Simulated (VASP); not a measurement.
**Sb: single point with PBE**

Crystal: Sb.

```xyz
2
Lattice="3.1727 0.0000 0.0000 0.0000 4.3744 0.0000 -0.0097 0.0000 4.3732" Properties=species:S:1:pos:R:3 pbc="T T T"
Sb   -0.0067    3.2808    3.2796
Sb    3.1697    1.0936    1.0936
```

This cell differs from its parent crystal: uniaxial strain along a: +2.0 %.

| Property | Result |
| --- | --- |
| Program | VASP 6.6.1 |
| Task | single point |
| Functional | PBE |
| Potentials or basis | VASP PAW PBE potentials, release 64 (Sb_d_GW) |
| Cutoff | 500 eV |
| k mesh | 14 × 10 × 10 |
| Occupations | gaussian, width 0.1 eV |
| Spin | no spin polarisation |

```json
{"Pressure": "-0.5 GPa", "Band gap on the k mesh": "zero (bands 15 and 16 overlap by 8.14 eV)"}
```

Stress tensor (GPa, compression positive):
```
-2.63  0.00  0.01
 0.00  0.50  0.00
 0.01  0.00  0.51
```

Levels at points of the mesh, in eV from the Fermi level:
```
           k point  band 11  band 12  band 13  band 14  band 15  band 16  band 17  band 18  band 19  band 20
(0.00, 0.00, 0.00)   -12.23    -7.14    -3.39    -3.39     2.33     2.79     3.48     3.48     6.86     6.87
(0.50, 0.00, 0.00)   -10.07    -5.38    -4.61    -1.68    -1.68    -1.30     4.81     5.02     5.03     5.26
(0.00, 0.50, 0.00)   -10.45   -10.45    -1.18    -1.18    -0.71    -0.71     4.47     4.47     8.16     8.16
(0.50, 0.50, 0.00)    -8.27    -8.27    -3.73    -3.73     0.59     0.59     1.48     1.48     5.79     5.79
(0.00, 0.00, 0.50)   -10.45   -10.45    -1.19    -1.18    -0.72    -0.72     4.46     4.47     8.17     8.17
(0.50, 0.00, 0.50)    -8.27    -8.26    -3.73    -3.72     0.58     0.59     1.48     1.48     5.79     5.79
(0.00, 0.50, 0.50)    -9.76    -9.76    -5.46    -5.46     4.81     4.81     5.52     5.52     9.41     9.41
(0.50, 0.50, 0.50)    -7.49    -7.49    -3.62    -3.62    -3.28    -3.28     2.28     2.28     7.33     7.33
```

Run time: 7.3 min on 1 thread of Intel(R) Xeon(R) Platinum 8375C CPU @ 2.90GHz (Ice Lake) (shared host), peak memory 0.6 GiB.

Caveat: the cell differs from its parent crystal (uniaxial strain along a: +2.0 %); spin-orbit coupling is left out, which moves the levels of the heavy elements.
